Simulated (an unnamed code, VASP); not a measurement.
# Al in VASP and in the unnamed code

File INCAR:

```
SYSTEM = Al
PREC = Accurate
ENCUT = 520
EDIFF = 1E-7
ISMEAR = 0
SIGMA = 0.15
LREAL = .False.
LASPH = .True.
NELM = 60
ALGO = Fast
ISIF = 2
LWAVE = .False.
LCHARG = .False.
GGA = PS
NBANDS = 18
```

File KPOINTS:

```
regular mesh
0
Gamma
  19 19 4
  0 0 0
```

POSCAR

```
Al
1.0
    2.0239800000     -2.0239800000      0.0000000000
    2.0239800000      0.0000000000     -2.0239800000
    8.5289327019      8.5289327019      8.5289327019
Al
6
Direct
    0.6666666667      0.6666666667      0.0790866913
    0.0000000000      0.0000000000      0.8701118097
    0.3333333333      0.3333333333      0.2372917150
    0.6666666667      0.6666666667      0.5537017623
    0.0000000000      0.0000000000      0.3954967387
    0.3333333333      0.3333333333      0.7119067860
```

Input for the unnamed code:

```yaml
crystal:
  lattice:
    - [2.02398, -2.02398, 0.0]
    - [2.02398, 0.0, -2.02398]
    - [8.5289327019, 8.5289327019, 8.5289327019]
  atoms:
    - { symbol: Al, position: [0.6666666667, 0.6666666667, 0.0790866913] }
    - { symbol: Al, position: [0.0, 0.0, 0.8701118097] }
    - { symbol: Al, position: [0.3333333333, 0.3333333333, 0.237291715] }
    - { symbol: Al, position: [0.6666666667, 0.6666666667, 0.5537017623] }
    - { symbol: Al, position: [0.0, 0.0, 0.3954967387] }
    - { symbol: Al, position: [0.3333333333, 0.3333333333, 0.711906786] }
basis:
  ecutwfc: 420
kpoints:
  mp_grid: { grid: [19, 19, 4] }
hamiltonian:
  xc: pbesol
scf:
  occupations: { method: gaussian, width: 0.15 }
output:
  forces: true
  stress: true
  eigenvalues: true
```

Alike in both runs: task single point; functional PBEsol; k mesh 19 × 19 × 4; occupations gaussian, width 0.15 eV; no spin polarisation.

```csv
,VASP,unnamed code
version,VASP 6.6.1,unnamed code
potentials or method,"VASP PAW PBE potentials, release 64 (Al)","scalar-relativistic, plane waves, PAW"
plane-wave cutoff (eV),520,420
valence electrons in the cell,18,18
```

```tsv
	VASP	unnamed code	unnamed code less VASP
gap on the k mesh at the Fermi level (eV)	none	none	-
pressure (GPa)	-3.3	-3.4	-0.05
traceless stress, the component that is largest in VASP (GPa)	-0.07	-0.07	+0.002
rms of the force components (eV/Å)	0.164	0.163	-0.0012
```

VASP's potentials were made for PBE, not for PBEsol. Atom by atom the forces differ by 0.001 eV/Å (rms over components). A gap of «none» marks a metal or a gap that the smearing closes.

Run times:

|  | VASP | unnamed code |
| --- | --- | --- |
| wall time | not given | 3.6 s |
| run on | 1 core | 2 threads |
| processor | AMD EPYC 9R45 (Zen 5) | Intel Xeon 6975P-C (Granite Rapids) |
| launch command | `mpirun -np 1 vasp_std > vasp.out` | `dft run input.yaml --threads 2 --pin off --max-ram 5120MiB --backend cpu --events-out ev --progress --plain --runs-dir out` |

Each run was timed once on a host shared with other jobs, which can slow it. A time includes anything else that the run computed. The unnamed code was a development build. These times show the scale of the cost.
